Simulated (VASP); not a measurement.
# Nb3Tl (Pm-3n) in VASP: relaxation of the atoms with r2SCAN

Aim: the relaxation of the atoms of Nb3Tl with r2SCAN.

Program: VASP 6.6.1. These are calculated values, not measurements. Logs are shortened: lines on timing, memory, paths and dates and some standing lists are left out, and cuts for length are marked.

### Step 1. The cell of the first run

The structure is cubic, space group Pm-3n (No. 223). The conventional cell has a = 5.242 Å, b = 5.242 Å, c = 5.242 Å, α = 90.00°, β = 90.00°, γ = 90.00°. Within 3.5 Å of Nb (site symmetry -4m2) lie 10 Nb at 2.62 to 3.21 Å and 4 Tl at 2.93 Å. Within 3.9 Å of Tl (site symmetry m-3) lie 12 Nb at 2.93 Å.

### Step 2. Relaxation of the atoms, r2SCAN

The input, POSCAR:

```
Nb3Tl
1.0
    5.2420201900      0.0000000000      0.0000000000
    0.0000000000      5.2420201900      0.0000000000
    0.0000000000      0.0000000000      5.2420201900
Nb Tl
6 2
Direct
    0.2500000000      0.0000000000      0.5000000000
    0.5000000000      0.7500000000      0.0000000000
    0.7500000000      0.0000000000      0.5000000000
    0.5000000000      0.2500000000      0.0000000000
    0.0000000000      0.5000000000      0.7500000000
    0.0000000000      0.5000000000      0.2500000000
    0.0000000000      0.0000000000      0.0000000000
    0.5000000000      0.5000000000      0.5000000000
```

The input, INCAR.step1:

```
PREC     = Accurate       # precision mode
ENCUT    = 520            # plane-wave cutoff, eV
ISMEAR   = 0              # smearing method
SIGMA    = 0.0808         # smearing width, eV
LREAL    = F              # projectors in reciprocal space
LASPH    = T              # aspherical terms in the spheres
NELM     = 60             # most SCF steps
GGA      = PE             # functional
ALGO     = Normal         # electronic algorithm
EDIFF    = 1E-4           # SCF threshold, eV
LWAVE    = T              # write WAVECAR
LCHARG   = F              # write CHGCAR
KPAR     = 4
```

The input, INCAR.step2:

```
PREC     = Accurate       # precision mode
ENCUT    = 520            # plane-wave cutoff, eV
EDIFF    = 1E-6           # SCF threshold, eV
ISMEAR   = 0              # smearing method
SIGMA    = 0.0808         # smearing width, eV
LREAL    = F              # projectors in reciprocal space
LASPH    = T              # aspherical terms in the spheres
NELM     = 60             # most SCF steps
ALGO     = Normal         # electronic algorithm
ISIF     = 2              # what is computed and relaxed
LWAVE    = F              # write WAVECAR
LCHARG   = F              # write CHGCAR
METAGGA  = R2SCAN         # meta-GGA
LMIXTAU  = T            
IBRION   = 2              # ionic algorithm
NSW      = 80             # ionic steps
EDIFFG   = -0.03          # ionic threshold
ISTART   = 1            
KPAR     = 4
```

The input, KPOINTS:

```
Automatic mesh
0
Gamma
  7 7 7
```

Potentials or basis: VASP PAW PBE potentials, release 64 (Nb_sv, Tl_d).

Started as:

```
> cat potpaw_PBE.64/Nb_sv/POTCAR potpaw_PBE.64/Tl_d/POTCAR > POTCAR
> cp INCAR.step1 INCAR
> mpirun -np 4 vasp_std > vasp.out
> cp INCAR.step2 INCAR
> mpirun -np 4 vasp_std > vasp.out
```

OUTCAR:

```text
PREC = Accurate
   ENCUT = 520
   EDIFF = 1E-6
   ISMEAR = 0
   LREAL = F
   LASPH = T
   NELM = 60
   ISIF = 2
   METAGGA = R2SCAN
   IBRION = 2
   NSW = 80
   EDIFFG = -0.03
   ISTART = 1

 ion  position               nearest neighbor table
   1  0.250  0.000  0.500-   3 2.62   3 2.62   8 2.93   7 2.93   8 2.93   7 2.93
   2  0.500  0.750  0.000-   4 2.62   4 2.62   8 2.93   8 2.93   7 2.93   7 2.93
   3  0.750  0.000  0.500-   1 2.62   1 2.62   8 2.93   7 2.93   8 2.93   7 2.93
   4  0.500  0.250  0.000-   2 2.62   2 2.62   8 2.93   8 2.93   7 2.93   7 2.93
   5  0.000  0.500  0.750-   6 2.62   6 2.62   8 2.93   7 2.93   7 2.93   8 2.93
   6  0.000  0.500  0.250-   5 2.62   5 2.62   8 2.93   7 2.93   7 2.93   8 2.93
   7  0.000  0.000  0.000-   1 2.93   2 2.93   3 2.93   4 2.93   5 2.93   6 2.93   1 2.93   3 2.93
                             5 2.93   6 2.93   2 2.93   4 2.93
   8  0.500  0.500  0.500-   1 2.93   2 2.93   3 2.93   4 2.93   5 2.93   6 2.93   2 2.93   4 2.93
                             1 2.93   3 2.93   5 2.93   6 2.93

  LATTYP: Found a simple cubic cell.
 ALAT       =     5.2420201900

  Lattice vectors:

 A1 = (   5.2420201900,   0.0000000000,   0.0000000000)
 A2 = (   0.0000000000,   5.2420201900,   0.0000000000)
 A3 = (   0.0000000000,   0.0000000000,   5.2420201900)

Analysis of symmetry for initial positions (statically):
=====================================================================
 Subroutine PRICEL returns:
 Original cell was already a primitive cell.

 Routine SETGRP: Setting up the symmetry group for a
 simple cubic supercell.

 Subroutine GETGRP returns: Found 48 space group operations
 (whereof 24 operations were pure point group operations)
 out of a pool of 48 trial point group operations.

The static configuration has the point symmetry T_h .
 The point group associated with its full space group is O_h .

Analysis of symmetry for dynamics (positions and initial velocities):
=====================================================================
 Subroutine PRICEL returns:
 Original cell was already a primitive cell.

 Routine SETGRP: Setting up the symmetry group for a
 simple cubic supercell.

 Subroutine GETGRP returns: Found 48 space group operations
 (whereof 24 operations were pure point group operations)
 out of a pool of 48 trial point group operations.

The dynamic configuration has the point symmetry T_h .
 The point group associated with its full space group is O_h .

 Subroutine INISYM returns: Found 48 space group operations
 (whereof 24 operations are pure point group operations),
 and found     1 'primitive' translations

----------------------------------------------------------------------------------------

                                     Primitive cell

  volume of cell :     144.0443

  direct lattice vectors                    reciprocal lattice vectors
     5.242020190  0.000000000  0.000000000     0.190766148  0.000000000  0.000000000
     0.000000000  5.242020190  0.000000000     0.000000000  0.190766148  0.000000000
     0.000000000  0.000000000  5.242020190     0.000000000  0.000000000  0.190766148

  length of vectors
     5.242020190  5.242020190  5.242020190     0.190766148  0.190766148  0.190766148

  position of ions in fractional coordinates (direct lattice)
     0.250000000  0.000000000  0.500000000
     0.500000000  0.750000000  0.000000000
     0.750000000  0.000000000  0.500000000
     0.500000000  0.250000000  0.000000000
     0.000000000  0.500000000  0.750000000
     0.000000000  0.500000000  0.250000000
     0.000000000  0.000000000  0.000000000
     0.500000000  0.500000000  0.500000000

  ion indices of the primitive-cell ions
   primitive index   ion index
                 1           1
                 2           2
                 3           3
                 4           4
                 5           5
                 6           6
                 7           7
                 8           8

----------------------------------------------------------------------------------------

 KPOINTS: Automatic mesh

Automatic generation of k-mesh.
 Grid dimensions read from file:
 generate k-points for:    7    7    7

 Generating k-lattice:

  Cartesian coordinates                     Fractional coordinates (reciprocal lattice)
     0.027252307  0.000000000  0.000000000     0.142857143  0.000000000  0.000000000
     0.000000000  0.027252307  0.000000000     0.000000000  0.142857143  0.000000000
     0.000000000  0.000000000  0.027252307     0.000000000  0.000000000  0.142857143

  Length of vectors
     0.027252307  0.027252307  0.027252307

  Shift w.r.t. Gamma in fractional coordinates (k-lattice)
     0.000000000  0.000000000  0.000000000

 Subroutine IBZKPT returns following result:
 ===========================================

 Found     20 irreducible k-points:

 Following reciprocal coordinates:
            Coordinates               Weight
  0.000000  0.000000  0.000000      1.000000
  0.142857  0.000000  0.000000      6.000000
  0.285714  0.000000  0.000000      6.000000
  0.428571  0.000000  0.000000      6.000000
  0.142857  0.142857  0.000000     12.000000
  0.285714  0.142857  0.000000     24.000000
[... 12 lines left out ...]
  0.428571  0.428571  0.285714     24.000000
  0.428571  0.428571  0.428571      8.000000
   k-points           NKPTS =     20   k-points in BZ     NKDIM =     20   number of bands    NBANDS=     62
   number of dos      NEDOS =    301   number of ions     NIONS =      8
   total plane-waves  NPLWV =  64000
   dimension x,y,z NGX =    40 NGY =   40 NGZ =   40
   dimension x,y,z NGXF=    80 NGYF=   80 NGZF=   80
   ions per type =               6   2
   NGX,Y,Z   is equivalent  to a cutoff of  12.69, 12.69, 12.69 a.u.
   NGXF,Y,Z  is equivalent  to a cutoff of  25.37, 25.37, 25.37 a.u.
 SYSTEM =  unknown system
   PREC   = accura    normal or accurate (medium, high low for compatibility)
   ISTART =      1    job   : 0-new  1-cont  2-samecut
   ICHARG =      0    charge: 1-file 2-atom 10-const
   ISPIN  =      1    spin polarized calculation?
   LNONCOLLINEAR =      F non collinear calculations
   LSORBIT =      F    spin-orbit coupling
   LASPH  =      T    aspherical Exc in radial PAW
   ENCUT  =  520.0 eV  38.22 Ry    6.18 a.u.   9.75  9.75  9.75*2*pi/ulx,y,z
   NELM   =     60;   NELMIN=  2; NELMDL=  0     # of ELM steps
   EDIFF  = 0.1E-05   stopping-criterion for ELM
   LREAL  =      F    real-space projection
   EDIFFG = -.3E-01   stopping-criterion for IOM
   NSW    =     80    number of steps for IOM
   IBRION =      2    ionic relax: 0-MD 1-quasi-New 2-CG
   NFREE  =      1    steps in history (QN), initial steepest desc. (CG)
   ISIF   =      2    stress and relaxation
   ISYM   =      2    0-nonsym 1-usesym 2-fastsym
   POTIM  = 0.5000    time-step for ionic-motion
   TEBEG  =    0.0;   TEEND  =   0.0 temperature during run
   PSTRESS=    0.0 pullay stress
   NELECT =     104.0000    total number of electrons
   NUPDOWN=      -1.0000    fix difference up-down
   EMIN   =  10.00;   EMAX   =-10.00  energy-range for DOS
   EFERMI =   0.00;   METHOD = LEGACY
   ISMEAR =     0;   SIGMA  =   0.08  broadening in eV -4-tet -1-fermi 0-gaus
   EFERMI_NEDOS =   21; number of points for ismear=-14 and -15
   IALGO  =     38    algorithm
   IMIX   =      4    mixing-type and parameters
     AMIX     =   0.40;   BMIX     =  1.00
     AMIX_MAG =   1.60;   BMIX_MAG =  1.00
  volume/ion in A,a.u.               =      18.01       121.51
  Fermi-wavevector in a.u.,A,eV,Ry     =   1.468658  2.775361 29.347161  2.156955
  Thomas-Fermi vector in A             =   2.584129
   LORBIT       =      0    0 simple, 1 ext, 2 COOP (PROOUT), +10 PAW based schemes
   METAGGA = R2SCAN    functional components
   LHFCALC =     F    Hartree Fock is set to
   AEXX    =    0.0000 exact exchange contribution
   IVDW    =     0    specifies the selected vdW correction
   LEPSILON=     F    determine dielectric tensor
   LRPA    =     F    only Hartree local field effects (RPA)
 conjugate gradient relaxation of ions
 non-spin polarized calculation
 Gauss-broadening in eV      SIGMA  =   0.08
  energy-cutoff  :      520.00
  volume of cell :      144.04
 maximum number of plane-waves:      3892
 NGX is ok and might be reduce to    40

 number of electron     104.0000014 magnetization

 Free energy of the ion-electron system (eV)
  ---------------------------------------------------
  ext. energy  EPLUGINS =         0.00000000
  ---------------------------------------------------
  free energy    TOTEN  =      -254.10786293 eV

  energy without entropy =     -254.07319940  energy(sigma->0) =     -254.09053117

 E-fermi :  11.5589     XC(G=0): -13.6866

 val. band max:       11.5529340836   @ k =   0.1429   0.0000   0.0000
 cond. band min:      11.5807697154   @ k =   0.1429   0.1429   0.0000
 fundamental gap:      0.0278356317
 Fermi energy:        11.5589477382

 k-point     1 :       0.0000    0.0000    0.0000
  band No.  band energies     occupation
      1     -44.9331      2.00000
      2     -44.8432      2.00000
      3     -44.8432      2.00000
      4     -44.5814      2.00000
      5     -44.5814      2.00000
      6     -44.5814      2.00000
[... 54 lines left out ...]
     61      15.7726      0.00000
     62      15.7754      0.00000

 k-point     2 :       0.1429    0.0000    0.0000
  band No.  band energies     occupation
      1     -44.9258      2.00000
      2     -44.8465      2.00000
      3     -44.8335      2.00000
      4     -44.5959      2.00000
      5     -44.5814      2.00000
      6     -44.5814      2.00000
[... 1159 lines left out ...]
     61      14.3615      0.00000
     62      14.3635      0.00000

 k-point    20 :       0.4286    0.4286    0.4286
  band No.  band energies     occupation
      1     -44.7702      2.00000
      2     -44.7584      2.00000
      3     -44.7584      2.00000
      4     -44.6992      2.00000
      5     -44.6992      2.00000
      6     -44.6918      2.00000
[... 54 lines left out ...]
     61      14.2035      0.00000
     62      14.3351      0.00000

------------------------ aborting loop because EDIFF is reached ----------------------------------------

  FORCE on cell =-STRESS in cart. coord.  units (eV):
  Direction    XX          YY          ZZ          XY          YZ          ZX
  --------------------------------------------------------------------------------------
  -------------------------------------------------------------------------------------
  Total        7.5956418      7.5956418      7.5956418      0.0000000     -0.0000000      0.0000000
  in kB       84.4848798     84.4848798     84.4848798      0.0000000     -0.0000000      0.0000000
  external PRESSURE =      84.4848798 kB  Pullay stress =       0.0000000 kB

 VOLUME and BASIS-vectors are now :
 -----------------------------------------------------------------------------
  energy-cutoff  :      520.00
  volume of cell :      144.04
      direct lattice vectors                 reciprocal lattice vectors
     5.242020190  0.000000000  0.000000000     0.190766148  0.000000000  0.000000000
     0.000000000  5.242020190  0.000000000     0.000000000  0.190766148  0.000000000
     0.000000000  0.000000000  5.242020190     0.000000000  0.000000000  0.190766148

 POSITION                                       TOTAL-FORCE (eV/Angst)
 -----------------------------------------------------------------------------------
      1.31051      0.00000      2.62101         0.000000     -0.000000      0.000000
      2.62101      3.93152      0.00000         0.000000      0.000000      0.000000
      3.93152      0.00000      2.62101        -0.000000      0.000000     -0.000000
      2.62101      1.31051      0.00000        -0.000000     -0.000000     -0.000000
      0.00000      2.62101      3.93152        -0.000000     -0.000000     -0.000000
      0.00000      2.62101      1.31051         0.000000      0.000000     -0.000000
      0.00000      0.00000      0.00000        -0.000000     -0.000000     -0.000000
      2.62101      2.62101      2.62101        -0.000000     -0.000000     -0.000000
 -----------------------------------------------------------------------------------
    total drift:                                0.000000     -0.000000      0.000000

  FREE ENERGIE OF THE ION-ELECTRON SYSTEM (eV)
  ---------------------------------------------------
  free  energy   TOTEN  =      -254.1078629350 eV

  energy  without entropy=     -254.0731994012  energy(sigma->0) =     -254.09053117

 reached required accuracy - stopping structural energy minimisation
```

Run time: 1.7 min. Hardware: 4 MPI ranks of Intel Xeon Platinum 8488C (Sapphire Rapids), shared host; peak memory 0.34 GiB.

Results:

```
Free energy             : -254.1079 eV
Pressure after relaxing : 8.4 GPa
Band gap on the k mesh  : zero (bands 52 and 53 overlap by 0.68 eV)
```

Final structure:
```cif
data_structure
_symmetry_space_group_name_H-M 'P 1'
_symmetry_Int_Tables_number 1
_cell_length_a 5.2420
_cell_length_b 5.2420
_cell_length_c 5.2420
_cell_angle_alpha 90.000
_cell_angle_beta 90.000
_cell_angle_gamma 90.000
_cell_volume 144.04
loop_
_atom_site_label
_atom_site_type_symbol
_atom_site_fract_x
_atom_site_fract_y
_atom_site_fract_z
_atom_site_occupancy
Nb1 Nb 0.25000 0.00000 0.50000 1
Nb2 Nb 0.50000 0.75000 0.00000 1
Nb3 Nb 0.75000 0.00000 0.50000 1
Nb4 Nb 0.50000 0.25000 0.00000 1
Nb5 Nb 0.00000 0.50000 0.75000 1
Nb6 Nb 0.00000 0.50000 0.25000 1
Tl1 Tl 0.00000 0.00000 0.00000 1
Tl2 Tl 0.50000 0.50000 0.50000 1
```

Levels at points of the mesh, in eV from the Fermi level:
```csv
k point,band 49,band 50,band 51,band 52,band 53,band 54,band 55,band 56,band 57,band 58
"(0.00, 0.00, 0.00)",-1.68,-0.36,-0.36,-0.36,-0.05,-0.05,2.58,2.58,2.58,3.21
```

Caveat: the relaxation stopped at its first step, so nothing moved; the PAW data sets were made with another functional, which shifts forces and pressure a little; spin-orbit coupling is left out, which moves the levels of the heavy elements.

The gap in the log of VASP goes by the Fermi energy; the results here count the filled bands.